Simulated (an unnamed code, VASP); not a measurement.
**PtSe2 in VASP and in the unnamed code**

INCAR

```
PREC = Accurate ; ENCUT = 600
EDIFF = 1E-6 ; ISMEAR = 0
SIGMA = 0.1 ; LREAL = False
LASPH = True ; NELM = 60
ALGO = Normal ; ISIF = 3
LWAVE = False ; LCHARG = False
GGA = PE ; IBRION = 2
NSW = 90 ; EDIFFG = -0.04
```

Contents of KPOINTS:

```
regular mesh
0
Gamma
  4 4 4
```

POSCAR

```
PtSe2
1.0
    5.9089399798      0.0000000000      0.0000000000
    0.0000000000      6.0888596267      0.0000000000
    0.0000000000      0.0000000000      3.9771711403
Pt Se
2 4
Direct
    0.5000000000      0.5000000000      0.5000000000
    0.0000000000      0.0000000000      0.0000000000
    0.2250000000      0.8250000000      0.5000000000
    0.7250000000      0.6750000000      0.0000000000
    0.7750000000      0.1750000000      0.5000000000
    0.2750000000      0.3250000000      0.0000000000
```

Input for the unnamed code:

```yaml
crystal:
  lattice:
    - [5.9089399798, 0.0, 0.0]
    - [0.0, 6.0888596267, 0.0]
    - [0.0, 0.0, 3.9771711403]
  atoms:
    - { symbol: Pt, position: [0.5, 0.5, 0.5] }
    - { symbol: Pt, position: [0.0, 0.0, 0.0] }
    - { symbol: Se, position: [0.225, 0.825, 0.5] }
    - { symbol: Se, position: [0.725, 0.675, 0.0] }
    - { symbol: Se, position: [0.775, 0.175, 0.5] }
    - { symbol: Se, position: [0.275, 0.325, 0.0] }
basis:
  ecutwfc: 420
kpoints:
  mp_grid: { grid: [4, 4, 4] }
hamiltonian:
  xc: pbe
scf:
  occupations: { method: gaussian, width: 0.1 }
  lower_state_search: "off"
output:
  forces: true
  stress: true
  eigenvalues: true
relax:
  adjacent_minimum: "off"
  f_tol: 0.04
  max_steps: 70
  cell: { stress_tol: 0.4 }
```

Alike in both runs: task relaxation of cell and atoms; functional PBE; k mesh 4 × 4 × 4; occupations gaussian, width 0.1 eV; no spin polarisation.

|  | VASP | unnamed code |
| --- | --- | --- |
| version | VASP 6.6.1 | unnamed code |
| potentials or method | VASP PAW PBE potentials, release 64 (Pt, Se) | scalar-relativistic, plane waves, PAW |
| plane-wave cutoff (eV) | 600 | 420 |
| valence electrons in the cell | 44 | 100 |

|  | VASP | unnamed code | unnamed code less VASP |
| --- | --- | --- | --- |
| gap on the k mesh at the Fermi level, each at its own relaxed structure (eV) | none | none | - |
| relaxed volume (Å³/atom) | 21.29 | 21.27 | -0.019 |
| relaxed length of the cell vector where the two differ most in proportion (Å) | 5.527 | 5.510 | -0.0177 |

A gap of «none» marks a metal or a gap that the smearing closes. VASP's potentials hold 44 valence electrons a cell and the unnamed code's 100, so a difference there can come from the potentials and not from the codes.

The k mesh is coarse, so the values compare programs but aren't converged. Spin-orbit coupling is off throughout.

Run times:

|  | VASP | unnamed code |
| --- | --- | --- |
| wall time | not given | 48 s |
| run on | 1 core | 1 thread |
| processor | Intel Xeon 6975P-C (Granite Rapids) | not recorded |
| launch command | `mpirun -np 1 vasp_std > vasp.out` | `dft run input.yaml --threads 1 --pin off --max-ram 2560MiB --backend cpu --events-out ev --progress --plain --runs-dir out` |

Each time is that of a single run on a host shared with other jobs, which can slow it. The unnamed code's time covers its whole relaxation, of 7 steps. The unnamed code was a development build. These times show the scale of the cost.
